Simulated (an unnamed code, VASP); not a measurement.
**One calculation of TiAl, two programs**

```xyz
2
Lattice="2.8330 0.0000 0.0000 -1.4165 2.4534 0.0000 0.0000 0.0000 4.5710" Properties=species:S:1:pos:R:3 pbc="T T T"
Ti    0.0000    0.0000    0.1031
Al    0.0000    1.6356    2.1026
```

Change from the starting cell: mode 6 frozen in at -0.186 Å, equal normal strain along x, y and z -0.0167.

Alike in both runs: task single point; functional PBE; k mesh 18 × 18 × 10; occupations gaussian, width 0.15 eV; no spin polarisation.

|  | VASP | unnamed code |
| --- | --- | --- |
| version | VASP 6.6.1 | unnamed code |
| potentials or method | VASP PAW PBE potentials, release 64 (Ti_sv, Al) | scalar-relativistic, plane waves, PAW |
| plane-wave cutoff (eV) | 520 | 520 |
| valence electrons in the cell | 15 | 15 |

|  | VASP | unnamed code | unnamed code less VASP |
| --- | --- | --- | --- |
| gap on the k mesh at the Fermi level (eV) | none | none | - |
| pressure (GPa) | 10.3 | 10.5 | +0.21 |
| traceless stress, the component that is largest in VASP (GPa) | 3.60 | 3.53 | -0.067 |
| rms of the force components (eV/Å) | 1.479 | 1.479 | -0.0008 |

Atom by atom the forces differ by 0.001 eV/Å (rms over components). A gap of «none» marks a metal or a gap that the smearing closes.

Run times:

|  | VASP | unnamed code |
| --- | --- | --- |
| wall time | not given | 15 s |
| run on | 1 core | 1 thread |
| processor | AMD EPYC 9R45 (Zen 5) | Arm Neoverse V1 |
| launch command | `mpirun -np 1 vasp_std > vasp.out` | `dft run input.yaml --threads 1 --pin off --max-ram 2048MiB --backend cpu --events-out ev --progress --plain --runs-dir out` |

Each time is that of a single run on a shared host, so it is rough. A run may also have computed things that aren't shown. The unnamed code was a development build. These times show the scale of the cost.
